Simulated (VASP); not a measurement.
# SeBr2Cl6 (Fm-3m) in VASP: single point with PBE

Aim: the single point of SeBr2Cl6 with PBE.

All numbers are computed with VASP 6.6.1; they aren't measurements. Logs are shortened: lines on timing, memory, paths and dates and some standing lists are left out, and cuts for length are marked.

## (1) The cell of the first run

Symmetry: Fm-3m, No. 225, cubic system. The conventional cell has a = 10.075 Å, b = 10.075 Å, c = 10.075 Å, α = 90.00°, β = 90.00°, γ = 90.00°. Se (site symmetry m-3m) has 6 Cl at 2.37 Å within 3.1 Å. Within 4.7 Å of Br (site symmetry -43m) lie 12 Cl at 3.57 Å and 4 Se at 4.36 Å. Within 3.1 Å of Cl (site symmetry 4mm) lie 1 Se at 2.37 Å.

## (2) Single point, PBE

Contents of INCAR:

```
ALGO     = Normal         # electronic algorithm
EDIFF    = 1E-6           # SCF threshold, eV
ENCUT    = 500            # plane-wave cutoff, eV
GGA      = PE             # functional
GGA_COMPAT= F            
ISIF     = 2              # what is computed and relaxed
ISMEAR   = -1             # smearing method
LASPH    = T              # aspherical terms in the spheres
LCHARG   = T              # write CHGCAR
LELF     = T              # ELF
LREAL    = F              # projectors in reciprocal space
LVHAR    = T            
LWAVE    = F              # write WAVECAR
NBANDS   = 41             # bands
NELM     = 120            # most SCF steps
PREC     = Accurate       # precision mode
SIGMA    = 0.0258         # smearing width, eV
```

Contents of KPOINTS:

```
k-points
0
Gamma
  6 6 6
```

Contents of POSCAR:

```
SeBr2Cl6
1.0
    0.0000000000      5.0374850000      5.0374850000
    5.0374850000      0.0000000000      5.0374850000
    5.0374850000      5.0374850000      0.0000000000
Se Br Cl
1 2 6
Direct
    0.0000000000      0.0000000000      0.0000000000
    0.2500000000      0.2500000000      0.2500000000
    0.7500000000      0.7500000000      0.7500000000
    0.7650000000      0.2350000000      0.2350000000
    0.2350000000      0.7650000000      0.2350000000
    0.2350000000      0.7650000000      0.7650000000
    0.7650000000      0.2350000000      0.7650000000
    0.2350000000      0.2350000000      0.7650000000
    0.7650000000      0.7650000000      0.2350000000
```

Potentials or basis: VASP PAW PBE potentials, release 64 (Se, Br, Cl).

On the command line:

```sh
$ cat potpaw_PBE.64/Se/POTCAR potpaw_PBE.64/Br/POTCAR potpaw_PBE.64/Cl/POTCAR > POTCAR
$ mpirun -np 1 vasp_std > vasp.out
```

OUTCAR:

```text
EDIFF = 1E-6
   ENCUT = 500
   GGA = PE
   ISIF = 2
   ISMEAR = -1
   LASPH = T
   LREAL = F
   NELM = 120
   PREC = Accurate

 ion  position               nearest neighbor table
   1  0.000  0.000  0.000-   4 2.37   5 2.37   6 2.37   7 2.37   8 2.37   9 2.37
   2  0.250  0.250  0.250-
   3  0.750  0.750  0.750-
   4  0.765  0.235  0.235-   1 2.37
   5  0.235  0.765  0.235-   1 2.37
   6  0.235  0.765  0.765-   1 2.37
   7  0.765  0.235  0.765-   1 2.37
   8  0.235  0.235  0.765-   1 2.37
   9  0.765  0.765  0.235-   1 2.37

  LATTYP: Found a face centered cubic cell.
 ALAT       =    10.0749700000

  Lattice vectors:

 A1 = (   0.0000000000,   5.0374850000,   5.0374850000)
 A2 = (   5.0374850000,   0.0000000000,   5.0374850000)
 A3 = (   5.0374850000,   5.0374850000,   0.0000000000)

Analysis of symmetry for initial positions (statically):
=====================================================================
 Subroutine PRICEL returns:
 Original cell was already a primitive cell.

 Routine SETGRP: Setting up the symmetry group for a
 face centered cubic supercell.

 Subroutine GETGRP returns: Found 48 space group operations
 (whereof 48 operations were pure point group operations)
 out of a pool of 48 trial point group operations.

The static configuration has the point symmetry O_h .

Analysis of symmetry for dynamics (positions and initial velocities):
=====================================================================
 Subroutine PRICEL returns:
 Original cell was already a primitive cell.

 Routine SETGRP: Setting up the symmetry group for a
 face centered cubic supercell.

 Subroutine GETGRP returns: Found 48 space group operations
 (whereof 48 operations were pure point group operations)
 out of a pool of 48 trial point group operations.

The dynamic configuration has the point symmetry O_h .

 Subroutine INISYM returns: Found 48 space group operations
 (whereof 48 operations are pure point group operations),
 and found     1 'primitive' translations

----------------------------------------------------------------------------------------

                                     Primitive cell

  volume of cell :     255.6650

  direct lattice vectors                    reciprocal lattice vectors
     0.000000000  5.037485000  5.037485000    -0.099255879  0.099255879  0.099255879
     5.037485000  0.000000000  5.037485000     0.099255879 -0.099255879  0.099255879
     5.037485000  5.037485000  0.000000000     0.099255879  0.099255879 -0.099255879

  length of vectors
     7.124079607  7.124079607  7.124079607     0.171916225  0.171916225  0.171916225

  position of ions in fractional coordinates (direct lattice)
     0.000000000  0.000000000  0.000000000
     0.250000000  0.250000000  0.250000000
     0.750000000  0.750000000  0.750000000
     0.765000000  0.235000000  0.235000000
     0.235000000  0.765000000  0.235000000
     0.235000000  0.765000000  0.765000000
     0.765000000  0.235000000  0.765000000
     0.235000000  0.235000000  0.765000000
     0.765000000  0.765000000  0.235000000

  ion indices of the primitive-cell ions
   primitive index   ion index
                 1           1
                 2           2
                 3           3
                 4           4
                 5           5
                 6           6
                 7           7
                 8           8
                 9           9

----------------------------------------------------------------------------------------

 KPOINTS: k-points

Automatic generation of k-mesh.
 Grid dimensions read from file:
 generate k-points for:    6    6    6

 Generating k-lattice:

  Cartesian coordinates                     Fractional coordinates (reciprocal lattice)
    -0.016542646  0.016542646  0.016542646     0.166666667  0.000000000  0.000000000
     0.016542646 -0.016542646  0.016542646     0.000000000  0.166666667  0.000000000
     0.016542646  0.016542646 -0.016542646     0.000000000  0.000000000  0.166666667

  Length of vectors
     0.028652704  0.028652704  0.028652704

  Shift w.r.t. Gamma in fractional coordinates (k-lattice)
     0.000000000  0.000000000  0.000000000

 Subroutine IBZKPT returns following result:
 ===========================================

 Found     16 irreducible k-points:

 Following reciprocal coordinates:
            Coordinates               Weight
  0.000000  0.000000  0.000000      1.000000
  0.166667  0.000000  0.000000      8.000000
  0.333333  0.000000  0.000000      8.000000
  0.500000  0.000000  0.000000      4.000000
  0.166667  0.166667  0.000000      6.000000
  0.333333  0.166667  0.000000     24.000000
[... 8 lines left out ...]
 -0.333333  0.333333  0.166667     24.000000
 -0.333333  0.500000  0.166667     12.000000
   k-points           NKPTS =     16   k-points in BZ     NKDIM =     16   number of bands    NBANDS=     41
   number of dos      NEDOS =    301   number of ions     NIONS =      9
   total plane-waves  NPLWV = 157464
   dimension x,y,z NGX =    54 NGY =   54 NGZ =   54
   dimension x,y,z NGXF=   108 NGYF=  108 NGZF=  108
   ions per type =               1   2   6
   NGX,Y,Z   is equivalent  to a cutoff of  12.60, 12.60, 12.60 a.u.
   NGXF,Y,Z  is equivalent  to a cutoff of  25.20, 25.20, 25.20 a.u.
 SYSTEM =  unknown system
   PREC   = accura    normal or accurate (medium, high low for compatibility)
   ISTART =      0    job   : 0-new  1-cont  2-samecut
   ICHARG =      2    charge: 1-file 2-atom 10-const
   ISPIN  =      1    spin polarized calculation?
   LNONCOLLINEAR =      F non collinear calculations
   LSORBIT =      F    spin-orbit coupling
   LASPH  =      T    aspherical Exc in radial PAW
   ENCUT  =  500.0 eV  36.75 Ry    6.06 a.u.  12.99 12.99 12.99*2*pi/ulx,y,z
   NELM   =    120;   NELMIN=  2; NELMDL= -5     # of ELM steps
   EDIFF  = 0.1E-05   stopping-criterion for ELM
   LREAL  =      F    real-space projection
   EDIFFG = 0.1E-04   stopping-criterion for IOM
   NSW    =      0    number of steps for IOM
   IBRION =     -1    ionic relax: 0-MD 1-quasi-New 2-CG
   NFREE  =      0    steps in history (QN), initial steepest desc. (CG)
   ISIF   =      2    stress and relaxation
   ISYM   =      2    0-nonsym 1-usesym 2-fastsym
   POTIM  = 0.5000    time-step for ionic-motion
   TEBEG  =    0.0;   TEEND  =   0.0 temperature during run
   PSTRESS=    0.0 pullay stress
   NELECT =      62.0000    total number of electrons
   NUPDOWN=      -1.0000    fix difference up-down
   EMIN   =  10.00;   EMAX   =-10.00  energy-range for DOS
   EFERMI =   0.00;   METHOD = LEGACY
   ISMEAR =    -1;   SIGMA  =   0.03  broadening in eV -4-tet -1-fermi 0-gaus
   EFERMI_NEDOS =   21; number of points for ismear=-14 and -15
   IALGO  =     38    algorithm
   IMIX   =      4    mixing-type and parameters
     AMIX     =   0.40;   BMIX     =  1.00
     AMIX_MAG =   1.60;   BMIX_MAG =  1.00
  volume/ion in A,a.u.               =      28.41       191.70
  Fermi-wavevector in a.u.,A,eV,Ry     =   1.020896  1.929214 14.180390  1.042229
  Thomas-Fermi vector in A             =   2.154491
   LORBIT       =      0    0 simple, 1 ext, 2 COOP (PROOUT), +10 PAW based schemes
   GGA     = PE    functional components
   LHFCALC =     F    Hartree Fock is set to
   AEXX    =    0.0000 exact exchange contribution
   IVDW    =     0    specifies the selected vdW correction
   LEPSILON=     F    determine dielectric tensor
   LRPA    =     F    only Hartree local field effects (RPA)
 non-spin polarized calculation
  energy-cutoff  :      500.00
  volume of cell :      255.67
 maximum number of plane-waves:      6520
 NGX is ok and might be reduce to    54

 number of electron      62.0000002 magnetization

 Free energy of the ion-electron system (eV)
  ---------------------------------------------------
  ext. energy  EPLUGINS =         0.00000000
  ---------------------------------------------------
  free energy    TOTEN  =       -15.49725387 eV

  energy without entropy =      -15.42423348  energy(sigma->0) =      -15.46074367

 E-fermi :  -0.3092     XC(G=0):  -8.1969

 val. band max:       -0.3119024020   @ k =   0.5000   0.5000   0.0000
 cond. band min:      -0.3091648077   @ k =   0.1667   0.1667   0.0000
 fundamental gap:      0.0027375942
 Fermi energy:        -0.3091945865

 k-point     1 :       0.0000    0.0000    0.0000
  band No.  band energies     occupation
      1     -16.5430      2.00000
      2     -14.1275      2.00000
      3     -14.1275      2.00000
      4     -14.1275      2.00000
      5     -13.6500      2.00000
      6     -13.6500      2.00000
[... 33 lines left out ...]
     40       7.9662      0.00000
     41       7.9662      0.00000

 k-point     2 :       0.1667    0.0000    0.0000
  band No.  band energies     occupation
      1     -16.5345      2.00000
      2     -14.1680      2.00000
      3     -14.1189      2.00000
      4     -14.1189      2.00000
      5     -13.6619      2.00000
      6     -13.6619      2.00000
[... 33 lines left out ...]
     40       8.0944      0.00000
     41       8.2138      0.00000

 k-point     3 :       0.3333    0.0000    0.0000
  band No.  band energies     occupation
      1     -16.5171      2.00000
      2     -14.2425      2.00000
      3     -14.1003      2.00000
      4     -14.1003      2.00000
      5     -13.6869      2.00000
      6     -13.6869      2.00000
[... 33 lines left out ...]
     40       8.3957      0.00000
     41       8.9522      0.00000

 k-point     4 :       0.5000    0.0000    0.0000
  band No.  band energies     occupation
      1     -16.5081      2.00000
      2     -14.2773      2.00000
      3     -14.0901      2.00000
      4     -14.0901      2.00000
      5     -13.7003      2.00000
      6     -13.7003      2.00000
[... 473 lines left out ...]
     40       8.9952      0.00000
     41       9.1639      0.00000

 k-point    15 :      -0.3333    0.3333    0.1667
  band No.  band energies     occupation
      1     -16.4996      2.00000
      2     -14.2194      2.00000
      3     -14.1562      2.00000
      4     -14.1189      2.00000
      5     -13.7313      2.00000
      6     -13.6854      2.00000
[... 33 lines left out ...]
     40       9.1228      0.00000
     41       9.5300      0.00000

 k-point    16 :      -0.3333    0.5000    0.1667
  band No.  band energies     occupation
      1     -16.4968      2.00000
      2     -14.1940      2.00000
      3     -14.1578      2.00000
      4     -14.1491      2.00000
      5     -13.7578      2.00000
      6     -13.6679      2.00000
[... 33 lines left out ...]
     40       9.3604      0.00000
     41       9.6496      0.00000

------------------------ aborting loop because EDIFF is reached ----------------------------------------

  FORCE on cell =-STRESS in cart. coord.  units (eV):
  Direction    XX          YY          ZZ          XY          YZ          ZX
  --------------------------------------------------------------------------------------
  -------------------------------------------------------------------------------------
  Total        0.2041265      0.2041265      0.2041265      0.0000000      0.0000000     -0.0000000
  in kB        1.2792004      1.2792004      1.2792004      0.0000000      0.0000000     -0.0000000
  external PRESSURE =       1.2792004 kB  Pullay stress =       0.0000000 kB

 VOLUME and BASIS-vectors are now :
 -----------------------------------------------------------------------------
  energy-cutoff  :      500.00
  volume of cell :      255.67
      direct lattice vectors                 reciprocal lattice vectors
     0.000000000  5.037485000  5.037485000    -0.099255879  0.099255879  0.099255879
     5.037485000  0.000000000  5.037485000     0.099255879 -0.099255879  0.099255879
     5.037485000  5.037485000  0.000000000     0.099255879  0.099255879 -0.099255879

 POSITION                                       TOTAL-FORCE (eV/Angst)
 -----------------------------------------------------------------------------------
      0.00000      0.00000      0.00000         0.000000     -0.000000     -0.000000
      2.51874      2.51874      2.51874         0.000000      0.000000      0.000000
      7.55623      7.55623      7.55623         0.000000     -0.000000     -0.000000
      2.36762      5.03749      5.03749         0.325105     -0.000000      0.000000
      5.03749      2.36762      5.03749         0.000000      0.325105      0.000000
      7.70735      5.03749      5.03749        -0.325105     -0.000000      0.000000
      5.03749      7.70735      5.03749         0.000000     -0.325105      0.000000
      5.03749      5.03749      2.36762         0.000000     -0.000000      0.325105
      5.03749      5.03749      7.70735         0.000000     -0.000000     -0.325105
 -----------------------------------------------------------------------------------
    total drift:                               -0.000000     -0.000000      0.000000

  FREE ENERGIE OF THE ION-ELECTRON SYSTEM (eV)
  ---------------------------------------------------
  free  energy   TOTEN  =       -15.4972538664 eV

  energy  without entropy=      -15.4242334807  energy(sigma->0) =      -15.46074367
```

Run time: 5.1 min. Hardware: 1 thread of Intel Xeon 8481C, shared host; peak memory 0.48 GiB.

Results:

| Quantity | Value |
| --- | --- |
| Free energy | -15.4973 eV |
| Pressure | 0.1 GPa |
| Largest force | 0.325 eV/Å |
| Band gap on the k mesh | zero (bands 31 and 32 overlap by 0.18 eV) |

Forces on the atoms (eV/Å):
```
Se   0.000  0.000  0.000
Br   0.000  0.000  0.000
Br   0.000  0.000  0.000
Cl   0.325  0.000  0.000
Cl   0.000  0.325  0.000
Cl  -0.325  0.000  0.000
Cl   0.000 -0.325  0.000
Cl   0.000  0.000  0.325
Cl   0.000  0.000 -0.325
```
